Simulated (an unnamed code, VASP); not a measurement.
# Two plane-wave programs on InP

```
In P
1.0
     0.00000    2.60748    2.60748
     2.60748    0.00000    2.60748
     2.60748    2.60748    0.00000
In P
1 1
Direct
  0.00000 0.00000 0.00000
  0.75000 0.75000 0.75000
```

Alike in both runs: task relaxation of cell and atoms; functional PBE; k mesh 6 × 6 × 6; occupations gaussian, width 0.1 eV; no spin polarisation.

|  | VASP | unnamed code |
| --- | --- | --- |
| version | VASP 6.6.1 | unnamed code |
| potentials or method | VASP PAW PBE potentials, release 64 (In_d, P), cutoff 600 eV | scalar-relativistic, plane waves, PAW |
| valence electrons in the cell | 18 | 18 |

The unnamed code gave:

```
gap on the k mesh at the Fermi level, each at its own relaxed structure (eV) : 0.45
relaxed volume (Å³/atom)                                                     : 26.39
relaxed cell length with the largest relative difference (Å)                 : 4.210
```

Question: Which values does VASP return?

Answer: gap on the k mesh at the Fermi level, each at its own relaxed structure (eV): 0.44; relaxed volume (Å³/atom): 26.43; relaxed cell length with the largest relative difference (Å): 4.213.

Noted on VASP's run: the volume moved by over 15 %.

Run times:

|  | VASP | unnamed code |
| --- | --- | --- |
| wall time | not given | 12 s |
| run on | 1 core | 1 thread |
| processor | Intel Xeon 6975P-C (Granite Rapids) | Intel Xeon Platinum 8375C (Ice Lake) |
| launch command | `mpirun -np 1 vasp_std > vasp.out` | `dft run input.yaml --threads 1 --pin off --max-ram 2560MiB --backend cpu --events-out ev --progress --plain --runs-dir out` |

Each run was timed once on a host shared with other jobs, which can slow it. The unnamed code's time covers its whole relaxation, of 8 steps. The unnamed code was a development build. These times show the scale of the cost.
